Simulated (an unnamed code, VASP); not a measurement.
Ga in VASP and in the unnamed code

```
Ga
1.0
     1.40390   -4.03137   -0.01201
     1.40390    4.03137   -0.01201
    -0.14815    0.00000    3.38619
Ga
2
Direct
  0.86593 0.13407 0.25000
  0.13407 0.86593 0.75000
```

Alike in both runs: functional PBE; k mesh 16 × 16 × 12; occupations gaussian, width 0.1 eV; no spin polarisation.

The unnamed code relaxed the structure, and its values are those at the end. VASP's run is a single point on that final structure, the one shown.

```csv
,VASP,unnamed code
version,VASP 6.6.1,unnamed code
potentials or method,"VASP PAW PBE potentials, release 64 (Ga_d)","scalar-relativistic, plane waves"
plane-wave cutoff (eV),500,1088
valence electrons in the cell,26,26
```

|  | VASP | unnamed code | unnamed code less VASP |
| --- | --- | --- | --- |
| gap on the k mesh at the Fermi level (eV) | none | none | - |
| pressure (GPa) | -0.1 | 0.0 | +0.06 |

A gap of «none» marks a metal or a gap that the smearing closes.

Cost of the runs:

- unnamed code: 15 min of wall time on 1 thread of an Arm Neoverse V1, started by `dft run input.yaml --threads 1 --pin off --max-ram 3072MiB --backend cpu --events-out ev --progress --plain --runs-dir out`.

Each time is that of a single run on a host shared with other jobs, which can slow it. The unnamed code's time covers its whole relaxation, of 10 steps. The unnamed code was a development build.
